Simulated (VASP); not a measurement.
# ZnCu2SnSe4 (I-4) in VASP: further runs, part 2 of 2

VASP 6.6.1. Earlier steps stand in the parts before.

## 4. Single point, PBE

This run uses another cell than the first one, of 23.11 Å³/atom.

The input, INCAR:

```
ALGO = Normal
EDIFF = 1E-6
ENCUT = 520
GGA = PE
ISIF = 2
ISMEAR = -1
LASPH = True
LCHARG = True
LELF = True
LREAL = False
LVHAR = True
LWAVE = False
NBANDS = 46
NELM = 60
PREC = Accurate
SIGMA = 0.02
```

The input, KPOINTS:

```
k-points
0
Gamma
  6 6 6
```

The input, POSCAR:

```
ZnCu2SnSe4
1.0
   -2.8497305688      2.8497305688      5.6916833127
    2.8497305688     -2.8497305688      5.6916833127
    2.8497305688      2.8497305688     -5.6916833127
Zn Cu Sn Se
1 2 1 4
Direct
    0.7500000000      0.2500000000      0.5000000000
    0.2500000000      0.7500000000      0.5000000000
    0.0000000000      0.0000000000      0.0000000000
    0.5000000000      0.5000000000      0.0000000000
    0.6291533399      0.6368073584      0.5258262292
    0.1109811293      0.1033271107      0.4741737708
    0.8966728893      0.3708466601      0.0076540185
    0.3631926416      0.8890188707      0.9923459815
```

Potentials or basis: VASP PAW PBE potentials, release 64 (Zn, Cu, Sn_d, Se).

Launch:

```
cat potpaw_PBE.64/Zn/POTCAR potpaw_PBE.64/Cu/POTCAR potpaw_PBE.64/Sn_d/POTCAR potpaw_PBE.64/Se/POTCAR > POTCAR
mpirun -np 1 vasp_std > vasp.out
```

OUTCAR:

```text
EDIFF = 1E-6
   ENCUT = 520
   GGA = PE
   ISIF = 2
   ISMEAR = -1
   LASPH = True
   LREAL = False
   NELM = 60
   PREC = Accurate

 ion  position               nearest neighbor table
   1  0.750  0.250  0.500-   7 2.46   5 2.46   8 2.46   6 2.46
   2  0.250  0.750  0.500-   6 2.41   7 2.41   5 2.41   8 2.41
   3  0.000  0.000  0.000-   6 2.42   8 2.42   7 2.42   5 2.42
   4  0.500  0.500  0.000-   8 2.58   6 2.58   5 2.58   7 2.58
   5  0.629  0.637  0.526-   2 2.41   3 2.42   1 2.46   4 2.58
   6  0.111  0.103  0.474-   2 2.41   3 2.42   1 2.46   4 2.58
   7  0.897  0.371  0.008-   2 2.41   3 2.42   1 2.46   4 2.58
   8  0.363  0.889  0.992-   2 2.41   3 2.42   1 2.46   4 2.58

  LATTYP: Found a body centered tetragonal cell.
 ALAT       =     5.6994611376
 C/A-ratio  =     1.9972706806

  Lattice vectors:

 A1 = (  -2.8497305688,   2.8497305688,   5.6916833127)
 A2 = (   2.8497305688,  -2.8497305688,   5.6916833127)
 A3 = (   2.8497305688,   2.8497305688,  -5.6916833127)

Analysis of symmetry for initial positions (statically):
[... 190 lines left out ...]
 Fermi energy:         3.9415684725

 k-point     1 :       0.0000    0.0000    0.0000
  band No.  band energies     occupation
      1     -18.2991      2.00000
      2     -18.2956      2.00000
      3     -18.2956      2.00000
      4     -18.2411      2.00000
      5     -18.2371      2.00000
      6     -10.4054      2.00000
[... 1165 lines left out ...]
     45       9.6317      0.00000
     46       9.8531      0.00000

 [... further k-points ...]

------------------------ aborting loop because EDIFF is reached ----------------------------------------

  FORCE on cell =-STRESS in cart. coord.  units (eV):
  Direction    XX          YY          ZZ          XY          YZ          ZX
  --------------------------------------------------------------------------------------
  -------------------------------------------------------------------------------------
  Total        2.7722413      2.7722413      2.7509526     -0.0000001      0.0000000     -0.0000000
  in kB       24.0233348     24.0233348     23.8388534     -0.0000008      0.0000000     -0.0000000
  external PRESSURE =      23.9618410 kB  Pullay stress =       0.0000000 kB

 VOLUME and BASIS-vectors are now :
 -----------------------------------------------------------------------------
  energy-cutoff  :      520.00
  volume of cell :      184.89
      direct lattice vectors                 reciprocal lattice vectors
    -2.849730569  2.849730569  5.691683313     0.000000000  0.175455184  0.087847474
     2.849730569 -2.849730569  5.691683313     0.175455184  0.000000000  0.087847474
     2.849730569  2.849730569 -5.691683313     0.175455184  0.175455184  0.000000000

 POSITION                                       TOTAL-FORCE (eV/Angst)
 -----------------------------------------------------------------------------------
      0.00000      2.84973      2.84584        -0.000000      0.000000      0.000000
      2.84973      0.00000      2.84584        -0.000000      0.000000      0.000000
      0.00000      0.00000      0.00000         0.000000      0.000000     -0.000000
      0.00000      0.00000      5.69168         0.000000      0.000000      0.000000
      1.52027      1.47665      4.21261         0.125018      0.053386     -0.057135
      1.32946      1.37308     -1.47907        -0.125018     -0.053386     -0.057135
     -1.47665      1.52027      7.17076        -0.053386      0.125018      0.057135
      4.32638      1.32946      1.47907         0.053386     -0.125018      0.057135
 -----------------------------------------------------------------------------------
    total drift:                                0.000011      0.000011      0.000012

  FREE ENERGIE OF THE ION-ELECTRON SYSTEM (eV)
  ---------------------------------------------------
  free  energy   TOTEN  =       -29.5381839164 eV

  energy  without entropy=      -29.5378231547  energy(sigma->0) =      -29.53800354
```

OSZICAR:

```text
N       E                     dE             d eps       ncg     rms          rms(c)
DAV:   1     0.706641570973E+03    0.70664E+03   -0.31540E+04  3336   0.189E+03
DAV:   2     0.891329753243E+02   -0.61751E+03   -0.59545E+03  3312   0.492E+02
DAV:   3    -0.231393046356E+02   -0.11227E+03   -0.10940E+03  4026   0.200E+02
DAV:   4    -0.310153906648E+02   -0.78761E+01   -0.77884E+01  4208   0.523E+01
DAV:   5    -0.313424231921E+02   -0.32703E+00   -0.32664E+00  4636   0.118E+01    0.123E+01
DAV:   6    -0.313226723788E+02    0.19751E-01   -0.29472E+01  4854   0.870E+01    0.939E+00
DAV:   7    -0.294701738958E+02    0.18525E+01   -0.76454E+00  4488   0.659E+01    0.469E+00
DAV:   8    -0.296311513086E+02   -0.16098E+00   -0.30160E+00  5280   0.208E+01    0.303E+00
DAV:   9    -0.295401354368E+02    0.91016E-01   -0.92082E-01  4612   0.169E+01    0.638E-01
DAV:  10    -0.295370321169E+02    0.31033E-02   -0.64395E-02  4910   0.495E+00    0.197E-01
DAV:  11    -0.295377619927E+02   -0.72988E-03   -0.93695E-03  5158   0.194E+00    0.165E-01
DAV:  12    -0.295381250743E+02   -0.36308E-03   -0.16741E-03  5128   0.792E-01    0.432E-02
DAV:  13    -0.295381740194E+02   -0.48945E-04   -0.37894E-04  4864   0.279E-01    0.216E-02
DAV:  14    -0.295381760191E+02   -0.19997E-05   -0.62120E-05  4994   0.140E-01    0.110E-02
DAV:  15    -0.295381830572E+02   -0.70381E-05   -0.19962E-05  3808   0.276E-02    0.473E-03
DAV:  16    -0.295381839164E+02   -0.85914E-06   -0.16287E-06  2922   0.235E-02
   1 F= -.29538184E+02 E0= -.29538004E+02  d E =-.360762E-03
```

stdout:

```text
POSCAR found type information on POSCAR ZnCuSnSe
 POSCAR found :  4 types and       8 ions
 scaLAPACK will be used
 LDA part: xc-table for (Slater+PW92), standard interpolation
 POSCAR, INCAR and KPOINTS ok, starting setup
 FFT: planning ... GRIDC
 FFT: planning ... GRID_SOFT
 FFT: planning ... GRID
 WAVECAR not read
 entering main loop
```

It took 5 min on 1 thread of Intel Xeon 6975P-C (Granite Rapids), shared host; peak memory 0.6 GiB.

Results:

```
Free energy            : -29.5382 eV
Pressure               : 2.4 GPa
Largest force          : 0.147 eV/Å
Band gap on the k mesh : 0.04 eV
```

Forces in eV/Å, atoms in the order of the input:
```
Zn   0.000  0.000  0.000
Cu   0.000  0.000  0.000
Cu   0.000  0.000  0.000
Sn   0.000  0.000  0.000
Se   0.125  0.053 -0.057
Se  -0.125 -0.053 -0.057
Se  -0.053  0.125  0.057
Se   0.053 -0.125  0.057
```

Caveat: semilocal functionals underestimate gaps, and a narrow one can read as zero; spin-orbit coupling is left out, which moves the levels of the heavy elements. A k mesh can miss the band edges.

## 5. Overview

```tsv
level	potentials or basis	cell	gap on the mesh (eV)	pressure (GPa)	largest force (eV/Å)
LDA	VASP PAW LDA potentials, release 64 (Zn, Cu, Sn_d, Se)	a = 6.853 Å, angles 131.8, 131.8, 70.6°, 8 atoms, atomic positions A	0.01	0.3	0.02
PBEsol	VASP PAW PBE potentials, release 64 (Zn, Cu, Sn_d, Se)	a = 6.929 Å, angles 131.8, 131.8, 70.6°, 8 atoms, atomic positions B	0.02	0.2	0.02
PBE	VASP PAW PBE potentials, release 64 (Zn, Cu, Sn_d, Se)	a = 6.974 Å, angles 131.8, 131.8, 70.6°, 8 atoms, atomic positions C	0.04	2.4	0.15
```

Alike in all rows: task single point; no spin polarisation; k mesh 6 × 6 × 6; cutoff (eV) 520; smearing fermi-dirac 0.02 eV.

Caveats: semilocal functionals underestimate gaps, and a narrow one can read as zero; spin-orbit coupling is left out, which moves the levels of the heavy elements; the smearing spreads over this small gap (at least some runs); the PAW data sets were made with another functional, which shifts forces and pressure a little (at least some runs).

Absolute energies hang on the potentials; compare differences alone.
